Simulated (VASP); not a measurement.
# Au in VASP: notebook

Au is run at these levels: revPBE; tasks: single point.

All numbers are computed with VASP 6.6.1; they aren't measurements. Logs are shortened: lines on timing, memory, paths and dates and some standing lists are left out, and cuts for length are marked.

## Step 1: The cell of the first run

The typed cell holds 2 atoms: a = 4.647 Å, b = 4.647 Å, c = 2.786 Å, α = 90.00°, β = 90.00°, γ = 145.90°.

## Step 2: Single point, revPBE (16.87 Å³/atom)

INCAR

```
PREC = Accurate
ENCUT = 500
EDIFF = 1E-6
ISMEAR = -1
SIGMA = 0.1
LREAL = False
LASPH = True
NELM = 120
ALGO = Normal
ISIF = 2
LWAVE = False
LCHARG = False
GGA = RE
NBANDS = 18
GGA_COMPAT = False
```

KPOINTS

```
Automatic mesh
0
Gamma
  13 13 12
```

POSCAR

```
Au
1.0
   -2.9384284905      3.3449726789      1.3320553171
    3.3449726789     -2.9384284905      1.3320553171
    1.9258988248      1.9258988248     -0.5874688913
Au
2
Direct
    0.0075288316      0.9924711684      0.0000000000
    0.7424711684      0.2575288316      0.5000000000
```

Potentials or basis: VASP PAW PBE potentials, release 64 (Au).

Command:

```console
$ cat potpaw_PBE.64/Au/POTCAR > POTCAR
$ mpirun -np 1 vasp_std > vasp.out
```

OUTCAR:

```text
PREC = Accurate
   ENCUT = 500
   EDIFF = 1E-6
   ISMEAR = -1
   LREAL = False
   LASPH = True
   NELM = 120
   ISIF = 2
   GGA = RE

 ion  position               nearest neighbor table
   1  0.008  0.992  0.000-   2 2.74   2 2.74   2 2.86   2 2.86   2 2.86   2 2.86
   2  0.742  0.258  0.500-   1 2.74   1 2.74   1 2.86   1 2.86   1 2.86   1 2.86

  LATTYP: Found a base centered monoclinic cell.
 ALAT       =     2.7254434181
 B/A-ratio  =     3.2604130001
 C/A-ratio  =     1.0223175067
 COS(beta)  =    -0.0001111205

  Lattice vectors:

 A1 = (   2.9384284905,  -3.3449726789,  -1.3320553171)
 A2 = (  -3.3449726789,   2.9384284905,  -1.3320553171)
 A3 = (   1.9258988248,   1.9258988248,  -0.5874688913)

Analysis of symmetry for initial positions (statically):
=====================================================================
 Subroutine PRICEL returns:
 Original cell was already a primitive cell.

 Routine SETGRP: Setting up the symmetry group for a
 base centered monoclinic supercell.

 Subroutine GETGRP returns: Found  4 space group operations
 (whereof  2 operations were pure point group operations)
 out of a pool of  4 trial point group operations.

The static configuration has the point symmetry C_2 .
 The point group associated with its full space group is C_2h.

Analysis of symmetry for dynamics (positions and initial velocities):
=====================================================================
 Subroutine PRICEL returns:
 Original cell was already a primitive cell.

 Routine SETGRP: Setting up the symmetry group for a
 base centered monoclinic supercell.

 Subroutine GETGRP returns: Found  4 space group operations
 (whereof  2 operations were pure point group operations)
 out of a pool of  4 trial point group operations.

The dynamic configuration has the point symmetry C_2 .
 The point group associated with its full space group is C_2h.

 Subroutine INISYM returns: Found  4 space group operations
 (whereof  2 operations are pure point group operations),
 and found     1 'primitive' translations

----------------------------------------------------------------------------------------

                                     Primitive cell

  volume of cell :      33.7396

  direct lattice vectors                    reciprocal lattice vectors
    -2.938428491  3.344972679  1.332055317    -0.024871915  0.134277561  0.358664448
     3.344972679 -2.938428491  1.332055317     0.134277561 -0.024871915  0.358664448
     1.925898825  1.925898825 -0.587468891     0.248071643  0.248071643 -0.075711634

  length of vectors
     4.647319183  4.647319183  2.786268520     0.383782832  0.383782832  0.358902955

  position of ions in fractional coordinates (direct lattice)
     0.007528832  0.992471168  1.000000000
     0.742471168  0.257528832  0.500000000

  ion indices of the primitive-cell ions
   primitive index   ion index
                 1           1
                 2           2

----------------------------------------------------------------------------------------

 KPOINTS: Automatic mesh

Automatic generation of k-mesh.
 Grid dimensions read from file:
 generate k-points for:   13   13   12

 Generating k-lattice:

  Cartesian coordinates                     Fractional coordinates (reciprocal lattice)
    -0.001913224  0.010329043  0.027589573     0.076923077 -0.000000000  0.000000000
     0.010329043 -0.001913224  0.027589573    -0.000000000  0.076923077  0.000000000
     0.020672637  0.020672637 -0.006309303    -0.000000000 -0.000000000  0.083333333

  Length of vectors
     0.029521756  0.029521756  0.029908580

  Shift w.r.t. Gamma in fractional coordinates (k-lattice)
     0.000000000  0.000000000  0.000000000

 Subroutine IBZKPT returns following result:
 ===========================================

 Found    553 irreducible k-points:

 Following reciprocal coordinates:
            Coordinates               Weight
  0.000000  0.000000  0.000000      1.000000
  0.076923 -0.000000  0.000000      4.000000
  0.153846 -0.000000 -0.000000      4.000000
  0.230769 -0.000000  0.000000      4.000000
  0.307692 -0.000000 -0.000000      4.000000
  0.384615 -0.000000  0.000000      4.000000
[... 16 lines left out ...]
  0.384615  0.153846  0.000000      4.000000
  0.461538  0.153846 -0.000000      4.000000
 [... further k-points ...]
   k-points           NKPTS =    553   k-points in BZ     NKDIM =    553   number of bands    NBANDS=     18
   number of dos      NEDOS =    301   number of ions     NIONS =      2
   total plane-waves  NPLWV =  25920
   dimension x,y,z NGX =    36 NGY =   36 NGZ =   20
   dimension x,y,z NGXF=    72 NGYF=   72 NGZF=   40
   ions per type =               2
   NGX,Y,Z   is equivalent  to a cutoff of  12.88, 12.88, 11.93 a.u.
   NGXF,Y,Z  is equivalent  to a cutoff of  25.76, 25.76, 23.87 a.u.
 SYSTEM =  unknown system
   PREC   = accura    normal or accurate (medium, high low for compatibility)
   ISTART =      0    job   : 0-new  1-cont  2-samecut
   ICHARG =      2    charge: 1-file 2-atom 10-const
   ISPIN  =      1    spin polarized calculation?
   LNONCOLLINEAR =      F non collinear calculations
   LSORBIT =      F    spin-orbit coupling
   LASPH  =      T    aspherical Exc in radial PAW
   ENCUT  =  500.0 eV  36.75 Ry    6.06 a.u.   8.47  8.47  5.08*2*pi/ulx,y,z
   NELM   =    120;   NELMIN=  2; NELMDL= -5     # of ELM steps
   EDIFF  = 0.1E-05   stopping-criterion for ELM
   LREAL  =      F    real-space projection
   EDIFFG = 0.1E-04   stopping-criterion for IOM
   NSW    =      0    number of steps for IOM
   IBRION =     -1    ionic relax: 0-MD 1-quasi-New 2-CG
   NFREE  =      0    steps in history (QN), initial steepest desc. (CG)
   ISIF   =      2    stress and relaxation
   ISYM   =      2    0-nonsym 1-usesym 2-fastsym
   POTIM  = 0.5000    time-step for ionic-motion
   TEBEG  =    0.0;   TEEND  =   0.0 temperature during run
   PSTRESS=    0.0 pullay stress
   NELECT =      22.0000    total number of electrons
   NUPDOWN=      -1.0000    fix difference up-down
   EMIN   =  10.00;   EMAX   =-10.00  energy-range for DOS
   EFERMI =   0.00;   METHOD = LEGACY
   ISMEAR =    -1;   SIGMA  =   0.10  broadening in eV -4-tet -1-fermi 0-gaus
   EFERMI_NEDOS =   21; number of points for ismear=-14 and -15
   IALGO  =     38    algorithm
   IMIX   =      4    mixing-type and parameters
     AMIX     =   0.40;   BMIX     =  1.00
     AMIX_MAG =   1.60;   BMIX_MAG =  1.00
  volume/ion in A,a.u.               =      16.87       113.84
  Fermi-wavevector in a.u.,A,eV,Ry     =   1.419610  2.682674 27.419724  2.015293
  Thomas-Fermi vector in A             =   2.540613
   LORBIT       =      0    0 simple, 1 ext, 2 COOP (PROOUT), +10 PAW based schemes
   GGA     = RE    functional components
   LHFCALC =     F    Hartree Fock is set to
   AEXX    =    0.0000 exact exchange contribution
   IVDW    =     0    specifies the selected vdW correction
   LEPSILON=     F    determine dielectric tensor
   LRPA    =     F    only Hartree local field effects (RPA)
 non-spin polarized calculation
  energy-cutoff  :      500.00
  volume of cell :       33.74
 maximum number of plane-waves:       878
 NGX is ok and might be reduce to    36

 number of electron      22.0000003 magnetization

 Free energy of the ion-electron system (eV)
  ---------------------------------------------------
  ext. energy  EPLUGINS =         0.00000000
  ---------------------------------------------------
  free energy    TOTEN  =        -5.12578926 eV

  energy without entropy =       -5.10847498  energy(sigma->0) =       -5.11713212

 E-fermi :   9.6684     XC(G=0): -12.6694

 val. band max:        9.6649176528   @ k =  -0.3077   0.3077   0.2500
 cond. band min:       9.6769347467   @ k =  -0.1538   0.4615   0.0833
 fundamental gap:      0.0120170939
 Fermi energy:         9.6684080917

 k-point     1 :       0.0000    0.0000    0.0000
  band No.  band energies     occupation
      1      -0.2592      2.00000
      2       2.3034      2.00000
      3       3.0102      2.00000
      4       3.6433      2.00000
      5       4.8376      2.00000
      6       5.4754      2.00000
[... 10 lines left out ...]
     17      26.1586      0.00000
     18      27.5245      0.00000

 k-point     2 :       0.0769   -0.0000    0.0000
  band No.  band energies     occupation
      1      -0.0984      2.00000
      2       2.3702      2.00000
      3       3.1548      2.00000
      4       3.7636      2.00000
      5       4.8725      2.00000
      6       5.4719      2.00000
[... 10 lines left out ...]
     17      25.2967      0.00000
     18      28.6515      0.00000

 k-point     3 :       0.1538   -0.0000   -0.0000
  band No.  band energies     occupation
      1       0.3545      2.00000
      2       2.5361      2.00000
      3       3.5636      2.00000
      4       4.1238      2.00000
      5       4.9684      2.00000
      6       5.4668      2.00000
[... 10 lines left out ...]
     17      25.6564      0.00000
     18      28.5936      0.00000

 k-point     4 :       0.2308   -0.0000    0.0000
  band No.  band energies     occupation
      1       1.0025      2.00000
      2       2.7444      2.00000
      3       4.1204      2.00000
      4       4.4208      2.00000
      5       5.0131      2.00000
      6       5.0979      2.00000
[... 375 lines left out ...]
      4       4.6205      2.00000
      5       5.1470      2.00000
      6       5.1672      2.00000
[... 10 lines left out ...]
     17      26.3716      0.00000
     18      27.3953      0.00000

 k-point    23 :       0.3846    0.1538    0.0000
  band No.  band energies     occupation
      1       2.3288      2.00000
      2       2.9457      2.00000
      3       3.9805      2.00000
      4       4.7451      2.00000
      5       5.2315      2.00000
      6       5.2535      2.00000
[... 10 lines left out ...]
     17      25.7071      0.00000
     18      26.9245      0.00000

 k-point    24 :       0.4615    0.1538   -0.0000
  band No.  band energies     occupation
      1       2.3518      2.00000
      2       2.8157      2.00000
      3       3.9656      2.00000
      4       4.7755      2.00000
      5       5.3333      2.00000
      6       5.3646      2.00000
[... 10 lines left out ...]
     17      26.1301      0.00000
     18      26.6613      0.00000

 [... further k-points ...]

------------------------ aborting loop because EDIFF is reached ----------------------------------------

  FORCE on cell =-STRESS in cart. coord.  units (eV):
  Direction    XX          YY          ZZ          XY          YZ          ZX
  --------------------------------------------------------------------------------------
  -------------------------------------------------------------------------------------
  Total        4.5161029      4.5161029      4.3328332     -0.3016097      0.0190066      0.0190066
  in kB      214.4541668    214.4541668    205.7513188    -14.3224052      0.9025573      0.9025575
  external PRESSURE =     211.5532175 kB  Pullay stress =       0.0000000 kB

 VOLUME and BASIS-vectors are now :
 -----------------------------------------------------------------------------
  energy-cutoff  :      500.00
  volume of cell :       33.74
      direct lattice vectors                 reciprocal lattice vectors
    -2.938428491  3.344972679  1.332055317    -0.024871915  0.134277561  0.358664448
     3.344972679 -2.938428491  1.332055317     0.134277561 -0.024871915  0.358664448
     1.925898825  1.925898825 -0.587468891     0.248071643  0.248071643 -0.075711634

 POSITION                                       TOTAL-FORCE (eV/Angst)
 -----------------------------------------------------------------------------------
      3.29767     -2.89112      1.33206         0.080268     -0.080268     -0.000000
     -0.35732      2.68977      1.03832        -0.080268      0.080268      0.000000
 -----------------------------------------------------------------------------------
    total drift:                               -0.000000     -0.000000      0.000000

  FREE ENERGIE OF THE ION-ELECTRON SYSTEM (eV)
  ---------------------------------------------------
  free  energy   TOTEN  =        -5.1257892602 eV

  energy  without entropy=       -5.1084749808  energy(sigma->0) =       -5.11713212
```

Wall time 4.9 min (1 thread of Oxide Virtual Turin-like, shared host); peak memory 0.34 GiB.

What came out:

| Property | Result |
| --- | --- |
| Free energy | -5.1258 eV |
| Pressure | 21.2 GPa |
| Largest force | 0.114 eV/Å |
| Band gap on the k mesh | zero (bands 11 and 12 overlap by 5.51 eV) |

Forces on the atoms (eV/Å):
```
Au   0.080 -0.080  0.000
Au  -0.080  0.080  0.000
```

Levels at points of the mesh, in eV from the Fermi level:
```tsv
k point	band 7	band 8	band 9	band 10	band 11	band 12	band 13	band 14	band 15	band 16
(0.00, 0.00, 0.00)	-3.40	-2.84	-2.41	-2.14	-1.47	-0.12	4.23	11.35	15.44	15.68
(0.00, 0.00, 0.50)	-4.18	-4.18	-2.13	-2.13	0.24	0.24	6.84	6.84	9.43	9.43
```

Caveat: the cell stands under pressure; the PAW data sets were made with another functional, which shifts forces and pressure a little; spin-orbit coupling is left out, which moves the levels of the heavy elements.

## Step 3: Single point, revPBE (17.64 Å³/atom)

This run uses another cell than the first one, of 17.64 Å³/atom.

INCAR

```
SYSTEM = Au
PREC = Accurate ; ENCUT = 500
EDIFF = 1E-6 ; ISMEAR = -1
SIGMA = 0.1 ; LREAL = .False.
LASPH = .True. ; NELM = 120
ALGO = Normal ; ISIF = 2
LWAVE = .False. ; LCHARG = .False.
GGA = RE ; NBANDS = 18
GGA_COMPAT = .False.
```

KPOINTS

```
Automatic mesh
0
Gamma
  13 13 12
  0 0 0
```

POSCAR

```
Au
1.0
   -2.9822920989      3.3949050058      1.3519396713
    3.3949050058     -2.9822920989      1.3519396713
    1.9546478218      1.9546478218     -0.5962383766
Au
2
Direct
    0.0075288316      0.9924711684      0.0000000000
    0.7424711684      0.2575288316      0.5000000000
```

Potentials or basis: VASP PAW PBE potentials, release 64 (Au).

Command:

```console
$ cat potpaw_PBE.64/Au/POTCAR > POTCAR
$ mpirun -np 1 vasp_std > vasp.out
```

It took 5 min on 1 thread of Oxide Virtual Turin-like, shared host; peak memory 0.37 GiB.

Results (log left out):

```yaml
Free_energy: -5.2836 eV
Pressure: 12.0 GPa
Largest_force: 0.068 eV/Å
Band_gap_on_the_k_mesh: zero (bands 11 and 12 overlap by 5.48 eV)
```

Forces on the atoms (eV/Å):
```
Au   0.048 -0.048  0.000
Au  -0.048  0.048  0.000
```

Stress tensor (GPa, compression positive):
```
12.04 -1.18  0.15
-1.18 12.04  0.15
 0.15  0.15 11.82
```

Levels at points of the mesh, in eV from the Fermi level:
| k point | band 9 | band 10 | band 11 | band 12 | band 13 | band 14 |
| --- | --- | --- | --- | --- | --- | --- |
| (0.00, 0.00, 0.00) | -2.35 | -2.10 | -1.48 | 0.05 | 3.96 | 11.19 |
| (0.00, 0.00, 0.50) | -2.09 | -2.09 | 0.18 | 0.18 | 6.66 | 6.66 |

Caveat: the cell stands under pressure; the PAW data sets were made with another functional, which shifts forces and pressure a little; spin-orbit coupling is left out, which moves the levels of the heavy elements.
